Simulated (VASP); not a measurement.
# Be2Se (P-4m2) in VASP: single point with PBE

Aim: the single point of Be2Se with PBE.

Program: VASP 6.6.1. These are calculated values, not measurements. Logs are shortened: lines on timing, memory, paths and dates and some standing lists are left out, and cuts for length are marked.

## Step 1: The cell of the first run

The structure is tetragonal, space group P-4m2 (No. 115). Conventional cell: a = 3.465 Å, b = 3.465 Å, c = 11.308 Å, α = 90.00°, β = 90.00°, γ = 90.00°. Within 2.9 Å of Be (site symmetry 2mm) lie 2 Se at 2.19 Å and 4 Be at 2.37 Å. Be (site symmetry -4m2) has 8 Be at 2.37 to 2.45 Å within 3.1 Å. Within 3.1 Å of Be (site symmetry -4m2) lie 8 Be at 2.37 to 2.45 Å and 2 Se at 2.95 Å. Within 2.9 Å of Be (site symmetry 2mm) lie 4 Se at 2.19 to 2.20 Å. Se (site symmetry 2mm) has 5 Be at 2.19 to 2.95 Å within 3.0 Å. Se (site symmetry -4m2) has 4 Be at 2.19 Å within 2.9 Å.

## Step 2: Single point, PBE

File INCAR:

```
  ALGO = Normal
  EDIFF = 1E-6
  ENCUT = 600
  GGA = PE
  GGA_COMPAT = False
  ISIF = 2
  ISMEAR = 0
  LASPH = True
  LCHARG = False
  LREAL = False
  LWAVE = False
  NBANDS = 25
  NELM = 120
  PREC = Accurate
  SIGMA = 0.1
```

File KPOINTS:

```
k-points
0
Gamma
  6 6 2
```

File POSCAR:

```
Be2Se
1.0
    3.4646453002      0.0000000000      0.0000000000
    0.0000000000      3.4646453002      0.0000000000
    0.0000000000      0.0000000000     11.3075687367
Be Se
6 3
Direct
    0.5000000000      0.0000000000      0.6430645695
    0.0000000000      0.0000000000      0.5000000000
    0.0000000000      0.5000000000      0.3569354305
    0.5000000000      0.5000000000      0.5000000000
    0.5000000000      0.0000000000      0.1190303606
    0.0000000000      0.5000000000      0.8809696394
    0.5000000000      0.5000000000      0.7612813433
    0.5000000000      0.5000000000      0.2387186567
    0.0000000000      0.0000000000      0.0000000000
```

Potentials or basis: VASP PAW PBE potentials, release 64 (Be, Se).

The run is started by

```
$ cat potpaw_PBE.64/Be/POTCAR potpaw_PBE.64/Se/POTCAR > POTCAR
$ mpirun -np 1 vasp_std > vasp.out
```

OUTCAR:

```text
EDIFF = 1E-6
   ENCUT = 600
   GGA = PE
   ISIF = 2
   ISMEAR = 0
   LASPH = True
   LREAL = False
   NELM = 120
   PREC = Accurate

 ion  position               nearest neighbor table
   1  0.500  0.000  0.643-   7 2.19   7 2.19   2 2.37   4 2.37   4 2.37   2 2.37
   2  0.000  0.000  0.500-   1 2.37   3 2.37   3 2.37   1 2.37
   3  0.000  0.500  0.357-   8 2.19   8 2.19   2 2.37   2 2.37   4 2.37   4 2.37
   4  0.500  0.500  0.500-   1 2.37   3 2.37   1 2.37   3 2.37
   5  0.500  0.000  0.119-   9 2.19   9 2.19   8 2.20   8 2.20
   6  0.000  0.500  0.881-   9 2.19   9 2.19   7 2.20   7 2.20
   7  0.500  0.500  0.761-   1 2.19   1 2.19   6 2.20   6 2.20
   8  0.500  0.500  0.239-   3 2.19   3 2.19   5 2.20   5 2.20
   9  0.000  0.000  0.000-   5 2.19   6 2.19   6 2.19   5 2.19

  LATTYP: Found a simple tetragonal cell.
 ALAT       =     3.4646453002
 C/A-ratio  =     3.2637016944

  Lattice vectors:

 A1 = (   3.4646453002,   0.0000000000,   0.0000000000)
 A2 = (   0.0000000000,   3.4646453002,   0.0000000000)
 A3 = (   0.0000000000,   0.0000000000,  11.3075687367)

Analysis of symmetry for initial positions (statically):
=====================================================================
 Subroutine PRICEL returns:
 Original cell was already a primitive cell.

 Routine SETGRP: Setting up the symmetry group for a
 simple tetragonal supercell.

 Subroutine GETGRP returns: Found  8 space group operations
 (whereof  8 operations were pure point group operations)
 out of a pool of 16 trial point group operations.

The static configuration has the point symmetry D_2d.

Analysis of symmetry for dynamics (positions and initial velocities):
=====================================================================
 Subroutine PRICEL returns:
 Original cell was already a primitive cell.

 Routine SETGRP: Setting up the symmetry group for a
 simple tetragonal supercell.

 Subroutine GETGRP returns: Found  8 space group operations
 (whereof  8 operations were pure point group operations)
 out of a pool of 16 trial point group operations.

The dynamic configuration has the point symmetry D_2d.

 Subroutine INISYM returns: Found  8 space group operations
 (whereof  8 operations are pure point group operations),
 and found     1 'primitive' translations

----------------------------------------------------------------------------------------

                                     Primitive cell

  volume of cell :     135.7334

  direct lattice vectors                    reciprocal lattice vectors
     3.464645300  0.000000000  0.000000000     0.288629835  0.000000000  0.000000000
     0.000000000  3.464645300  0.000000000     0.000000000  0.288629835  0.000000000
     0.000000000  0.000000000 11.307568737     0.000000000  0.000000000  0.088436341

  length of vectors
     3.464645300  3.464645300 11.307568737     0.288629835  0.288629835  0.088436341

  position of ions in fractional coordinates (direct lattice)
     0.500000000  0.000000000  0.643064569
     0.000000000  0.000000000  0.500000000
     0.000000000  0.500000000  0.356935431
     0.500000000  0.500000000  0.500000000
     0.500000000  0.000000000  0.119030361
     0.000000000  0.500000000  0.880969639
     0.500000000  0.500000000  0.761281343
     0.500000000  0.500000000  0.238718657
     0.000000000  0.000000000  0.000000000

  ion indices of the primitive-cell ions
   primitive index   ion index
                 1           1
                 2           2
                 3           3
                 4           4
                 5           5
                 6           6
                 7           7
                 8           8
                 9           9

----------------------------------------------------------------------------------------

 KPOINTS: k-points

Automatic generation of k-mesh.
 Grid dimensions read from file:
 generate k-points for:    6    6    2

 Generating k-lattice:

  Cartesian coordinates                     Fractional coordinates (reciprocal lattice)
     0.048104972  0.000000000  0.000000000     0.166666667  0.000000000  0.000000000
     0.000000000  0.048104972  0.000000000     0.000000000  0.166666667  0.000000000
     0.000000000  0.000000000  0.044218170     0.000000000  0.000000000  0.500000000

  Length of vectors
     0.048104972  0.048104972  0.044218170

  Shift w.r.t. Gamma in fractional coordinates (k-lattice)
     0.000000000  0.000000000  0.000000000

 Subroutine IBZKPT returns following result:
 ===========================================

 Found     20 irreducible k-points:

 Following reciprocal coordinates:
            Coordinates               Weight
  0.000000  0.000000  0.000000      1.000000
  0.166667  0.000000  0.000000      4.000000
  0.333333  0.000000  0.000000      4.000000
  0.500000  0.000000  0.000000      2.000000
  0.166667  0.166667  0.000000      4.000000
  0.333333  0.166667  0.000000      8.000000
[... 12 lines left out ...]
  0.500000  0.333333  0.500000      4.000000
  0.500000  0.500000  0.500000      1.000000
   k-points           NKPTS =     20   k-points in BZ     NKDIM =     20   number of bands    NBANDS=     25
   number of dos      NEDOS =    301   number of ions     NIONS =      9
   total plane-waves  NPLWV =  70560
   dimension x,y,z NGX =    28 NGY =   28 NGZ =   90
   dimension x,y,z NGXF=    56 NGYF=   56 NGZF=  180
   ions per type =               6   3
   NGX,Y,Z   is equivalent  to a cutoff of  13.44, 13.44, 13.23 a.u.
   NGXF,Y,Z  is equivalent  to a cutoff of  26.87, 26.87, 26.46 a.u.
 SYSTEM =  unknown system
   PREC   = accura    normal or accurate (medium, high low for compatibility)
   ISTART =      0    job   : 0-new  1-cont  2-samecut
   ICHARG =      2    charge: 1-file 2-atom 10-const
   ISPIN  =      1    spin polarized calculation?
   LNONCOLLINEAR =      F non collinear calculations
   LSORBIT =      F    spin-orbit coupling
   LASPH  =      T    aspherical Exc in radial PAW
   ENCUT  =  600.0 eV  44.10 Ry    6.64 a.u.   6.92  6.92 22.58*2*pi/ulx,y,z
   NELM   =    120;   NELMIN=  2; NELMDL= -5     # of ELM steps
   EDIFF  = 0.1E-05   stopping-criterion for ELM
   LREAL  =      F    real-space projection
   EDIFFG = 0.1E-04   stopping-criterion for IOM
   NSW    =      0    number of steps for IOM
   IBRION =     -1    ionic relax: 0-MD 1-quasi-New 2-CG
   NFREE  =      0    steps in history (QN), initial steepest desc. (CG)
   ISIF   =      2    stress and relaxation
   ISYM   =      2    0-nonsym 1-usesym 2-fastsym
   POTIM  = 0.5000    time-step for ionic-motion
   TEBEG  =    0.0;   TEEND  =   0.0 temperature during run
   PSTRESS=    0.0 pullay stress
   NELECT =      30.0000    total number of electrons
   NUPDOWN=      -1.0000    fix difference up-down
   EMIN   =  10.00;   EMAX   =-10.00  energy-range for DOS
   EFERMI =   0.00;   METHOD = LEGACY
   ISMEAR =     0;   SIGMA  =   0.10  broadening in eV -4-tet -1-fermi 0-gaus
   EFERMI_NEDOS =   21; number of points for ismear=-14 and -15
   IALGO  =     38    algorithm
   IMIX   =      4    mixing-type and parameters
     AMIX     =   0.40;   BMIX     =  1.00
     AMIX_MAG =   1.60;   BMIX_MAG =  1.00
  volume/ion in A,a.u.               =      15.08       101.77
  Fermi-wavevector in a.u.,A,eV,Ry     =   0.989813  1.870475 13.330022  0.979729
  Thomas-Fermi vector in A             =   2.121438
   LORBIT       =      0    0 simple, 1 ext, 2 COOP (PROOUT), +10 PAW based schemes
   GGA     = PE    functional components
   LHFCALC =     F    Hartree Fock is set to
   AEXX    =    0.0000 exact exchange contribution
   IVDW    =     0    specifies the selected vdW correction
   LEPSILON=     F    determine dielectric tensor
   LRPA    =     F    only Hartree local field effects (RPA)
 non-spin polarized calculation
 Gauss-broadening in eV      SIGMA  =   0.10
  energy-cutoff  :      600.00
  volume of cell :      135.73
 maximum number of plane-waves:      4562
 NGX is ok and might be reduce to    28

 number of electron      29.9999998 magnetization

 Free energy of the ion-electron system (eV)
  ---------------------------------------------------
  ext. energy  EPLUGINS =         0.00000000
  ---------------------------------------------------
  free energy    TOTEN  =       -34.27354250 eV

  energy without entropy =      -34.26286986  energy(sigma->0) =      -34.26820618

 E-fermi :   4.2272     XC(G=0):  -9.4704

 val. band max:        4.1740655157   @ k =   0.3333   0.3333   0.0000
 cond. band min:       4.3013828794   @ k =   0.1667   0.0000   0.0000
 fundamental gap:      0.1273173637
 Fermi energy:         4.2272361847

 k-point     1 :       0.0000    0.0000    0.0000
  band No.  band energies     occupation
      1     -10.7240      2.00000
      2     -10.1821      2.00000
      3      -9.5543      2.00000
      4      -3.2556      2.00000
      5      -2.3142      2.00000
      6       0.5230      2.00000
[... 17 lines left out ...]
     24       8.8357      0.00000
     25      10.1799      0.00000

 k-point     2 :       0.1667    0.0000    0.0000
  band No.  band energies     occupation
      1     -10.5266      2.00000
      2     -10.0233      2.00000
      3      -9.4516      2.00000
      4      -3.0362      2.00000
      5      -2.1153      2.00000
      6      -0.1925      2.00000
[... 17 lines left out ...]
     24       9.7370      0.00000
     25      10.0031      0.00000

 k-point     3 :       0.3333    0.0000    0.0000
  band No.  band energies     occupation
      1     -10.0139      2.00000
      2      -9.6603      2.00000
      3      -9.2990      2.00000
      4      -2.6179      2.00000
      5      -1.9482      2.00000
      6      -1.3355      2.00000
[... 17 lines left out ...]
     24       9.8726      0.00000
     25      10.7193      0.00000

 k-point     4 :       0.5000    0.0000    0.0000
  band No.  band energies     occupation
      1      -9.4783      2.00000
      2      -9.4649      2.00000
      3      -9.4478      2.00000
      4      -2.5839      2.00000
      5      -2.4720      2.00000
      6      -2.0569      2.00000
[... 17 lines left out ...]
     24       9.9526      0.00000
     25      10.1332      0.00000

 k-point     5 :       0.1667    0.1667    0.0000
  band No.  band energies     occupation
      1     -10.3334      2.00000
      2      -9.8670      2.00000
      3      -9.3462      2.00000
      4      -2.8142      2.00000
      5      -1.9261      2.00000
      6      -0.1616      2.00000
[... 17 lines left out ...]
     24      10.0782      0.00000
     25      10.2782      0.00000

 k-point     6 :       0.3333    0.1667    0.0000
  band No.  band energies     occupation
      1      -9.8359      2.00000
      2      -9.5111      2.00000
      3      -9.1806      2.00000
      4      -2.3777      2.00000
      5      -1.7517      2.00000
      6      -1.1571      2.00000
[... 17 lines left out ...]
     24      10.2397      0.00000
     25      10.6275      0.00000
[... 281 lines left out ...]
 k-point    17 :       0.5000    0.1667    0.5000
  band No.  band energies     occupation
      1      -9.3254      2.00000
      2      -9.3145      2.00000
      3      -9.3098      2.00000
      4      -2.3267      2.00000
      5      -2.2546      2.00000
      6      -1.6702      2.00000
[... 17 lines left out ...]
     24      10.6712      0.00000
     25      10.9116      0.00000

 k-point    18 :       0.3333    0.3333    0.5000
  band No.  band energies     occupation
      1      -9.3903      2.00000
      2      -9.1798      2.00000
      3      -8.9560      2.00000
      4      -1.5647      2.00000
      5      -1.4089      2.00000
      6      -1.3965      2.00000
[... 17 lines left out ...]
     24      10.0209      0.00000
     25      10.5809      0.00000

 k-point    19 :       0.5000    0.3333    0.5000
  band No.  band energies     occupation
      1      -8.9958      2.00000
      2      -8.9843      2.00000
      3      -8.9744      2.00000
      4      -1.7738      2.00000
      5      -1.6882      2.00000
      6      -1.4444      2.00000
[... 17 lines left out ...]
     24       9.4104      0.00000
     25       9.5615      0.00000

 k-point    20 :       0.5000    0.5000    0.5000
  band No.  band energies     occupation
      1      -8.8066      2.00000
      2      -8.7980      2.00000
      3      -8.7781      2.00000
      4      -1.6727      2.00000
      5      -1.6727      2.00000
      6      -1.0847      2.00000
[... 17 lines left out ...]
     24       8.0582      0.00000
     25       9.0716      0.00000

------------------------ aborting loop because EDIFF is reached ----------------------------------------

  FORCE on cell =-STRESS in cart. coord.  units (eV):
  Direction    XX          YY          ZZ          XY          YZ          ZX
  --------------------------------------------------------------------------------------
  -------------------------------------------------------------------------------------
  Total        0.2718822      0.2718822     -0.3592546      0.0000000      0.0000000      0.0000000
  in kB        3.2092580      3.2092580     -4.2405888      0.0000000      0.0000000      0.0000000
  external PRESSURE =       0.7259757 kB  Pullay stress =       0.0000000 kB

 VOLUME and BASIS-vectors are now :
 -----------------------------------------------------------------------------
  energy-cutoff  :      600.00
  volume of cell :      135.73
      direct lattice vectors                 reciprocal lattice vectors
     3.464645300  0.000000000  0.000000000     0.288629835  0.000000000  0.000000000
     0.000000000  3.464645300  0.000000000     0.000000000  0.288629835  0.000000000
     0.000000000  0.000000000 11.307568737     0.000000000  0.000000000  0.088436341

 POSITION                                       TOTAL-FORCE (eV/Angst)
 -----------------------------------------------------------------------------------
      1.73232      0.00000      7.27150        -0.000000     -0.000000     -0.024431
      0.00000      0.00000      5.65378        -0.000000     -0.000000      0.000000
      0.00000      1.73232      4.03607        -0.000000     -0.000000      0.024431
      1.73232      1.73232      5.65378        -0.000000      0.000000      0.000000
      1.73232      0.00000      1.34594         0.000000     -0.000000     -0.033060
      0.00000      1.73232      9.96162        -0.000000     -0.000000      0.033060
      1.73232      1.73232      8.60824        -0.000000      0.000000     -0.085939
      1.73232      1.73232      2.69933        -0.000000     -0.000000      0.085939
      0.00000      0.00000      0.00000         0.000000     -0.000000      0.000000
 -----------------------------------------------------------------------------------
    total drift:                                0.000000      0.000000     -0.000000

  FREE ENERGIE OF THE ION-ELECTRON SYSTEM (eV)
  ---------------------------------------------------
  free  energy   TOTEN  =       -34.2735425030 eV

  energy  without entropy=      -34.2628698551  energy(sigma->0) =      -34.26820618
```

Run time: 70 s. Hardware: 1 thread of Intel Xeon 8481C, shared host; peak memory 0.29 GiB.

Results:

| Item | Value |
| --- | --- |
| Free energy | -34.2735 eV |
| Pressure | 0.1 GPa |
| Largest force | 0.086 eV/Å |
| Band gap on the k mesh | zero (bands 15 and 16 overlap by 1.67 eV) |

Forces on the atoms (eV/Å):
```
Be   0.000  0.000 -0.024
Be   0.000  0.000  0.000
Be   0.000  0.000  0.024
Be   0.000  0.000  0.000
Be   0.000  0.000 -0.033
Be   0.000  0.000  0.033
Se   0.000  0.000 -0.086
Se   0.000  0.000  0.086
Se   0.000  0.000  0.000
```

Levels at points of the mesh, in eV from the Fermi level:
```
           k point  band 13  band 14  band 15  band 16  band 17  band 18
(0.00, 0.00, 0.00)    -1.46    -0.28     1.27     1.27     2.31     2.94
(0.50, 0.00, 0.00)    -1.70    -1.64    -0.19     1.24     3.46     3.48
(0.50, 0.50, 0.00)    -2.87    -2.87    -1.70    -0.33    -0.18     2.23
(0.00, 0.00, 0.50)    -1.35    -0.96     1.11     1.11     2.31     2.92
(0.50, 0.00, 0.50)    -1.69    -1.65    -0.50     1.82     3.47     3.67
(0.50, 0.50, 0.50)    -2.92    -2.92    -1.63    -0.40     0.11     1.33
```

The gap in the log of VASP goes by the Fermi energy; the results here count the filled bands.